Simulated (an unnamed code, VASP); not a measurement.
One calculation of GeBr, two programs

File INCAR:

```
SYSTEM = GeBr
  PREC = Accurate
  ENCUT = 600
  EDIFF = 1E-7
  ISMEAR = 0
  SIGMA = 0.1
  LREAL = .FALSE.
  LASPH = .TRUE.
  NELM = 60
  ALGO = Normal
  ISIF = 3
  LWAVE = .FALSE.
  LCHARG = .FALSE.
  GGA = PE
  IBRION = 2
  NSW = 90
  EDIFFG = -0.04
```

KPOINTS

```
Automatic mesh
0
G
  6 6 4
  0 0 0
```

File POSCAR:

```
GeBr
1.0
    3.5618801500      0.0000000000      0.0000000000
   -1.7809400700      3.0846786900      0.0000000000
    0.0000000000      0.0000000000      6.4430728000
Ge Br
1 1
Direct
    0.6666666700      0.3333333300      0.5000000000
    0.0000000000      0.0000000000      0.0000000000
```

Input for the unnamed code:

```yaml
crystal:
  lattice:
    - [3.56188015, 0.0, 0.0]
    - [-1.78094007, 3.08467869, 0.0]
    - [0.0, 0.0, 6.4430728]
  atoms:
    - { symbol: Ge, position: [0.66666667, 0.33333333, 0.5] }
    - { symbol: Br, position: [0.0, 0.0, 0.0] }
basis:
  ecutwfc: 420
kpoints:
  mp_grid: { grid: [6, 6, 4] }
hamiltonian:
  xc: pbe
scf:
  occupations: { method: gaussian, width: 0.1 }
  lower_state_search: "off"
output:
  forces: true
  stress: true
  eigenvalues: true
relax:
  adjacent_minimum: "off"
  f_tol: 0.04
  max_steps: 70
  cell: { stress_tol: 0.4 }
```

Change from the starting cell: species swapped into the MgZr type (P-6m2, No. 187).

Alike in both runs: task relaxation of cell and atoms; functional PBE; k mesh 6 × 6 × 4; occupations gaussian, width 0.1 eV; no spin polarisation.

|  | VASP | unnamed code |
| --- | --- | --- |
| version | VASP 6.6.1 | unnamed code |
| potentials or method | VASP PAW PBE potentials, release 64 (Ge_d, Br), cutoff 600 eV | scalar-relativistic, plane waves, PAW |
| valence electrons in the cell | 21 | 21 |

|  | VASP | unnamed code | unnamed code less VASP |
| --- | --- | --- | --- |
| gap on the k mesh at the Fermi level, each at its own relaxed structure (eV) | none | none | - |
| relaxed volume (Å³/atom) | 24.33 | 24.28 | -0.054 |
| relaxed cell length with the largest relative difference (Å) | 3.528 | 3.521 | -0.0068 |

A gap of «none» marks a metal or a gap that the smearing closes.

Noted on VASP's run: the volume moved by over 15 %.

How long it took:

- unnamed code: 43 s of wall time on 1 thread of an Intel Xeon at 2.5 GHz (Skylake/Cascade Lake), started by `dft run input.yaml --threads 1 --pin off --max-ram 2560MiB --backend cpu --events-out ev --progress --plain --runs-dir out`.

Each run was timed once on a host shared with other jobs, which can slow it. The unnamed code's time covers its whole relaxation, of 10 steps. The unnamed code was a development build. These times show the scale of the cost.
